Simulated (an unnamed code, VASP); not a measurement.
Ni in VASP and in the unnamed code

```
Ni
1.0
     2.35112    0.00000    0.00000
    -1.17556    2.03613    0.00000
     0.00000    0.00000    3.86387
Ni
2
Cartesian
  0.0000 1.3574 0.9660
  1.1756 0.6787 2.8979
```

Alike in both runs: task single point; functional LDA; k mesh 17 × 17 × 9; occupations fermi-dirac, width 0.05 eV; collinear spin.

|  | VASP | unnamed code |
| --- | --- | --- |
| version | VASP 6.6.1 | unnamed code |
| potentials or method | VASP PAW LDA potentials, release 64 (Ni) | plane waves (420 eV) with PAW, scalar-relativistic |
| plane-wave cutoff (eV) | 520 | 420 |
| valence electrons in the cell | 20 | 36 |

```csv
,VASP,unnamed code,unnamed code less VASP
pressure (GPa),25.6,26.1,+0.49
"traceless stress, the component that is largest in VASP (GPa)",-0.29,-0.38,-0.094
net moment per atom (μB),0.55,0.57,+0.020
size of the moment on the site where the two differ most (μB),0.55,0.60,+0.048
```

The unnamed code warns that its potentials were made for another functional, while VASP's fit it. LDA's correlation is that of Perdew and Zunger in VASP and of Perdew and Wang (1992) in the unnamed code. Site moments also hang on the region over which each program counts them. VASP's potentials hold 20 valence electrons a cell and the unnamed code's 36, so a difference there can come from the potentials and not from the codes. The unnamed code's warnings: stability check not made.

Run times:

|  | VASP | unnamed code |
| --- | --- | --- |
| wall time | not given | 5.1 s |
| run on | 1 core | 2 threads |
| processor | AMD EPYC 9R45 (Zen 5) | Intel Xeon 6975P-C (Granite Rapids) |
| launch command | `mpirun -np 1 vasp_std > vasp.out` | `dft run input.yaml --threads 2 --pin off --max-ram 5120MiB --backend cpu --events-out ev --progress --plain --runs-dir out` |

Each time is that of a single run on a shared host, so it is rough. A time includes anything else that the run computed. The unnamed code was a development build. These times show the scale of the cost.
